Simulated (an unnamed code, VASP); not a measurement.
# CsCl in VASP and in the unnamed code

File INCAR:

```
SYSTEM = CsCl
PREC = Accurate ; ENCUT = 500
EDIFF = 1E-6 ; ISMEAR = 0
SIGMA = 0.1 ; LREAL = .FALSE.
LASPH = .TRUE. ; NELM = 120
ALGO = Normal ; ISIF = 2
LWAVE = .FALSE. ; LCHARG = .FALSE.
GGA = PS ; NBANDS = 15
GGA_COMPAT = .FALSE.
```

File KPOINTS:

```
regular mesh
0
G
  4 4 4
  0 0 0
```

The input POSCAR:

```
CsCl
1.0
    4.2671521425      0.0000000000      0.0000000000
    0.0000000000      4.2671521425      0.0000000000
    0.0000000000      0.0000000000      4.2671521425
Cs Cl
1 1
Direct
    0.0000000000      0.0000000000      0.0000000000
    0.5000000000      0.5000000000      0.5000000000
```

Input for the unnamed code:

```yaml
crystal:
  lattice:
    - [4.2671521425, 0.0, 0.0]
    - [0.0, 4.2671521425, 0.0]
    - [0.0, 0.0, 4.2671521425]
  atoms:
    - { symbol: Cs, position: [0.0, 0.0, 0.0] }
    - { symbol: Cl, position: [0.5, 0.5, 0.5] }
basis:
  ecutwfc: 420
kpoints:
  mp_grid: { grid: [4, 4, 4] }
hamiltonian:
  xc: pbesol
scf:
  occupations: { method: gaussian, width: 0.1 }
output:
  forces: true
  stress: true
  eigenvalues: true
```

Alike in both runs: task single point; functional PBEsol; k mesh 4 × 4 × 4; occupations gaussian, width 0.1 eV; no spin polarisation.

|  | VASP | unnamed code |
| --- | --- | --- |
| version | VASP 6.6.1 | unnamed code |
| potentials or method | VASP PAW PBE potentials, release 64 (Cs_sv, Cl), cutoff 500 eV | scalar-relativistic, plane waves, PAW |
| valence electrons in the cell | 16 | 16 |

```tsv
	VASP	unnamed code	unnamed code less VASP
gap on the k mesh at the Fermi level (eV)	4.63	4.64	+0.008
least direct gap on the mesh (eV)	4.63	4.64	+0.008
pressure (GPa)	-1.8	-1.8	-0.01
```

VASP's potentials were made for PBE, not for PBEsol. The functional is the same, so the differences come from potentials, cutoffs and numerics.

Spin-orbit coupling is off throughout.

How long it took:

- unnamed code: 1.5 s of wall time on 1 thread (processor not recorded), started by `dft run input.yaml --threads 1 --pin off --max-ram 1331MiB --backend cpu --events-out ev --progress --plain --runs-dir out`.

Each time is that of a single run on a shared host, so it is rough. A run may also have computed things that aren't shown. The unnamed code was a development build. These times show the scale of the cost.
